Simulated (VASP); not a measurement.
Write the native input for VASP 6.6.1 that does the following.

```
Task                   : single point
Functional             : r2SCAN
Potentials or basis    : VASP PAW PBE potentials, release 64 (Fe, O)
Cutoff                 : 660 eV
k mesh                 : 8 × 8 × 8
Occupations            : gaussian, width 0.05 eV
Spin                   : collinear spin, ferromagnetic start
Starting moments       : [3.86, 0.29] μB
Hubbard terms          : Fe d U = 1.0 eV
Dipole correction      : no
Further INCAR settings : ALGO = Normal; EDIFF = 1e-06; NBANDS = 18
```

Crystal: FeO.

```
Fe O
1.0
     0.00000    2.15540    2.15540
     2.15540    0.00000    2.15540
     2.15540    2.15540    0.00000
Fe O
1 1
Direct
  0.00000 0.00000 0.00000
  0.50000 0.50000 0.50000
```

One way to write it, as run:

POSCAR

```
FeO
1.0
    0.0000000000      2.1554001600      2.1554001600
    2.1554001600      0.0000000000      2.1554001600
    2.1554001600      2.1554001600      0.0000000000
Fe O
1 1
Direct
    0.0000000000      0.0000000000      0.0000000000
    0.5000000000      0.5000000000      0.5000000000
```

INCAR.step1

```
ALGO = Normal ; EDIFF = 1E-5
ENCUT = 660 ; GGA = PE
GGA_COMPAT = False ; ISMEAR = 0
ISPIN = 2 ; LASPH = True
LCHARG = False ; LDAU = True
LDAUJ = 0 0 ; LDAUL = 2 -1
LDAUTYPE = 2 ; LDAUU = 1 0
LMAXMIX = 4 ; LREAL = False
LWAVE = True ; MAGMOM = 3.86 0.29
NBANDS = 18 ; NELM = 200
PREC = Accurate ; SIGMA = 0.05
```

INCAR.step2

```
ALGO = Normal ; EDIFF = 1E-6
ENCUT = 660 ; GGA_COMPAT = False
ISIF = 2 ; ISMEAR = 0
ISPIN = 2 ; ISTART = 1
LASPH = True ; LCHARG = False
LDAU = True ; LDAUJ = 0 0
LDAUL = 2 -1 ; LDAUPRINT = 1
LDAUTYPE = 2 ; LDAUU = 1 0
LMAXMIX = 4 ; LMIXTAU = True
LORBIT = 11 ; LREAL = False
LWAVE = False ; MAGMOM = 3.86 0.29
METAGGA = R2SCAN ; NBANDS = 18
NELM = 200 ; PREC = Accurate
SIGMA = 0.05
```

KPOINTS

```
k-points
0
Gamma
  8 8 8
```

Potentials or basis: VASP PAW PBE potentials, release 64 (Fe, O).

Command:

```console
$ cat potpaw_PBE.64/Fe/POTCAR potpaw_PBE.64/O/POTCAR > POTCAR
$ cp INCAR.step1 INCAR
$ mpirun -np 1 vasp_std > vasp.out
$ cp INCAR.step2 INCAR
$ mpirun -np 1 vasp_std > vasp.out
```

It gave:

| Item | Value |
| --- | --- |
| Pressure | -6.2 GPa |
| Band gap on the k mesh | zero (filled and empty bands overlap) |
| Net moment | 4.00 μB per cell |
| Site moments | Fe +3.73; O +0.26 μB |
| Valence electrons inside the program's atomic spheres | Fe 6.70; O 5.04 |

Caveat: the cell stands under tension; the PAW data sets were made with another functional, which shifts forces and pressure a little; a cell with one magnetic atom can't hold antiferromagnetic order, which such compounds often take.

Wall time 2.4 min on 1 thread of Intel Xeon 8481C, on a shared host, peak memory 0.2 GiB.
